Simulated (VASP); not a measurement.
Zr2BAs3, 6 atoms in the cell. Symmetry: P3m1, No. 156, trigonal system. Conventional cell: a = 3.389 Å, b = 3.389 Å, c = 11.072 Å, α = 90.00°, β = 90.00°, γ = 120.00°. Within 3.4 Å of Zr (site symmetry 3m) lie 3 B at 2.60 Å and 4 As at 2.65 to 2.74 Å and 6 Zr at 3.39 Å. Zr (site symmetry 3m) has 6 As at 2.67 to 2.76 Å and 6 Zr at 3.39 Å within 3.5 Å. B (site symmetry 3m) has 3 As at 2.17 Å and 3 Zr at 2.60 Å within 2.9 Å. Within 3.7 Å of As (site symmetry 3m) lie 6 Zr at 2.67 to 2.74 Å and 6 As at 3.39 Å and 1 B at 3.63 Å. Within 2.9 Å of As (site symmetry 3m) lie 3 B at 2.17 Å and 1 Zr at 2.65 Å. Within 3.6 Å of As (site symmetry 3m) lie 3 Zr at 2.76 Å and 9 As at 3.37 to 3.39 Å. 

* Program: VASP 6.6.1
* Task: single point
* Functional: PBE
* Dispersion: D3(BJ)
* Potentials or basis: VASP PAW PBE potentials, release 64 (Zr_sv, B, As)
* Cutoff: 520 eV
* k mesh: 12 × 12 × 4
* Occupations: gaussian, width 0.1 eV
* Spin: no spin polarisation
* Dipole correction: no
* Further INCAR settings: ALGO = Normal; EDIFF = 1e-06; NBANDS = 30

Potentials or basis: VASP PAW PBE potentials, release 64 (Zr_sv, B, As).

Launch:

```sh
$ cat potpaw_PBE.64/Zr_sv/POTCAR potpaw_PBE.64/B/POTCAR potpaw_PBE.64/As/POTCAR > POTCAR
$ mpirun -np 1 vasp_std > vasp.out
```

Hardware: 1 thread of Intel(R) Xeon(R) Platinum 8259CL CPU @ 2.50GHz (Skylake/Cascade Lake), on a shared host.

How long does it take, and how much memory?

Run time: 4.7 min on 1 thread of Intel(R) Xeon(R) Platinum 8259CL CPU @ 2.50GHz (Skylake/Cascade Lake), with other jobs on the host, peak memory 0.39 GiB. Counts: scf iterations 15, k points 69.
